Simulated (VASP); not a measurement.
NdMo:

```
Nd Mo
1.0
     3.59133    0.00000    0.00000
     0.00000    3.59133    0.00000
     0.00000    0.00000    3.59133
Nd Mo
1 1
Cartesian
  0.0000 0.0000 0.0000
  1.7957 1.7957 1.7957
```

The cell was generated, and may not be a known phase.

Base run:

```yaml
Program: VASP 6.6.1
Functional: PBE
Potentials_or_basis: VASP PAW PBE potentials, release 64 (Nd, Mo_sv)
Cutoff: 600 eV
k_mesh: 5 × 5 × 5
Occupations: gaussian, width 0.2 eV
Spin: no spin polarisation
```

Its results: band gap on the k mesh zero (bands 14 and 15 overlap by 0.20 eV); pressure -10.9 GPa.

Question: The run is repeated on the same cell with these changes: potentials or basis from VASP PAW PBE potentials, release 64 (Nd, Mo_sv) to VASP PAW PBE potentials, release 64 (Nd_3, Mo_sv), 4f in core; cutoff from 600 eV to 500 eV; further incar settings from ALGO = Normal; EDIFF = 1e-06; NBANDS = 21 to ALGO = Normal; EDIFF = 1e-06; NBANDS = 20; valence electrons from 28 to 25. What comes out?

Answer: Band gap on the k mesh zero (an odd number of electrons rules out a gap without spin polarisation); pressure -0.4 GPa.

Caveats: spin-orbit coupling is left out, which moves the levels of the heavy elements; the highest band is partly filled, so the run has too few bands (at least some runs); the cell stands under tension (at least some runs); semilocal functionals describe open f shells poorly, which spoils levels, moments and volumes (at least some runs); the 4f electrons are frozen in the core, so they carry no moment and show no levels (at least some runs).

Timing: of two timed runs behind this (PBE single point; inputs of 2 atoms), the shorter took 7.2 s of wall time and the longer 32 s, on one MPI rank of Intel Xeon (Emerald Rapids) or Intel Xeon Platinum 8488C (Sapphire Rapids). Launch command: `mpirun -np 1 vasp_std > vasp.out`. The hosts were shared with other jobs, which can slow a run.
